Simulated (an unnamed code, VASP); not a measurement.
Two plane-wave programs on Ti2O

POSCAR

```
Ti2O
1.0
    2.7313094894      0.0000000000      0.0000000000
   -1.3656547447      2.3653834034      0.0000000000
    0.0000000000      0.0000000000      5.0842900500
Ti O
2 1
Direct
    0.6666666667      0.3333333333      0.2707615662
    0.3333333333      0.6666666667      0.7292384338
    0.0000000000      0.0000000000      0.0000000000
```

INCAR.step1

```
ALGO     = Normal         # electronic algorithm
EDIFF    = 1E-5           # SCF threshold, eV
ENCUT    = 660            # plane-wave cutoff, eV
GGA      = PE             # functional
GGA_COMPAT= False        
ISMEAR   = 0              # smearing method
LASPH    = True           # aspherical terms in the spheres
LCHARG   = False          # write CHGCAR
LDAU     = True           # DFT+U
LDAUJ    = 0 0          
LDAUL    = 2 -1           # shell
LDAUTYPE = 2            
LDAUU    = 4 0            # U, eV
LMAXMIX  = 4              # l up to which the mixer works
LREAL    = False          # projectors in reciprocal space
LWAVE    = True           # write WAVECAR
NBANDS   = 22             # bands
NELM     = 200            # most SCF steps
PREC     = Accurate       # precision mode
SIGMA    = 0.15           # smearing width, eV
```

INCAR.step2

```
ALGO     = Normal         # electronic algorithm
EDIFF    = 1E-6           # SCF threshold, eV
ENCUT    = 660            # plane-wave cutoff, eV
GGA_COMPAT= False        
ISIF     = 2              # what is computed and relaxed
ISMEAR   = 0              # smearing method
ISTART   = 1            
LASPH    = True           # aspherical terms in the spheres
LCHARG   = False          # write CHGCAR
LDAU     = True           # DFT+U
LDAUJ    = 0 0          
LDAUL    = 2 -1           # shell
LDAUPRINT= 1            
LDAUTYPE = 2            
LDAUU    = 4 0            # U, eV
LMAXMIX  = 4              # l up to which the mixer works
LMIXTAU  = True         
LREAL    = False          # projectors in reciprocal space
LWAVE    = False          # write WAVECAR
METAGGA  = R2SCAN         # meta-GGA
NBANDS   = 22             # bands
NELM     = 200            # most SCF steps
PREC     = Accurate       # precision mode
SIGMA    = 0.15           # smearing width, eV
```

Contents of KPOINTS:

```
k-points
0
Gamma
  18 18 10
```

Input for the unnamed code:

```yaml
crystal:
  lattice:
    - [2.7313094894, 0.0, 0.0]
    - [-1.3656547447, 2.3653834034, 0.0]
    - [0.0, 0.0, 5.08429005]
  atoms:
    - { symbol: Ti, position: [0.6666666667, 0.3333333333, 0.2707615662] }
    - { symbol: Ti, position: [0.3333333333, 0.6666666667, 0.7292384338] }
    - { symbol: O, position: [0.0, 0.0, 0.0] }
basis:
  ecutwfc: 500
kpoints:
  mp_grid: { grid: [18, 18, 10] }
hamiltonian:
  xc: r2scan
  hubbard: { sites: [{ species: Ti, l: d, u_eff: 4.0 }] }
scf:
  occupations: { method: gaussian, width: 0.15 }
output:
  forces: true
  stress: true
  eigenvalues: true
```

Change from the starting cell: strain -0.080 along x and y, +0.040 along z, atoms carried along.

Alike in both runs: task single point; functional r2SCAN; k mesh 18 × 18 × 10; occupations gaussian, width 0.15 eV; no spin polarisation; Hubbard terms Ti d U = 4.0 eV.

|  | VASP | unnamed code |
| --- | --- | --- |
| version | VASP 6.6.1 | unnamed code |
| potentials or method | VASP PAW PBE potentials, release 64 (Ti_sv, O) | scalar-relativistic, plane waves, PAW |
| plane-wave cutoff (eV) | 660 | 500 |
| valence electrons in the cell | 30 | 30 |

|  | VASP | unnamed code | unnamed code less VASP |
| --- | --- | --- | --- |
| gap on the k mesh at the Fermi level (eV) | none | none | - |
| pressure (GPa) | 39.5 | 31.3 | -8.26 |
| traceless stress, the component that is largest in VASP (GPa) | -24.97 | -21.71 | +3.259 |
| rms of the force components (eV/Å) | 0.384 | 0.287 | -0.0971 |

VASP's potentials were made for PBE, not for r2SCAN. The programs project onto different local orbitals, so the same U acts differently, and such runs can settle in different states. Atom by atom the forces differ by 0.097 eV/Å (rms over components). A gap of «none» marks a metal or a gap that the smearing closes. The pressures are high and differ by over a tenth, so treat them with care. The unnamed code's warnings: filled band counts differ across k points.

Cost of the runs:

- unnamed code: 10 s of wall time on 2 threads of an Intel Xeon 6975P-C (Granite Rapids), started by `dft run input.yaml --threads 2 --pin off --max-ram 5120MiB --backend cpu --events-out ev --progress --plain --runs-dir out`.

Each run was timed once on a host shared with other jobs, which can slow it. A time includes anything else that the run computed. The unnamed code was a development build.
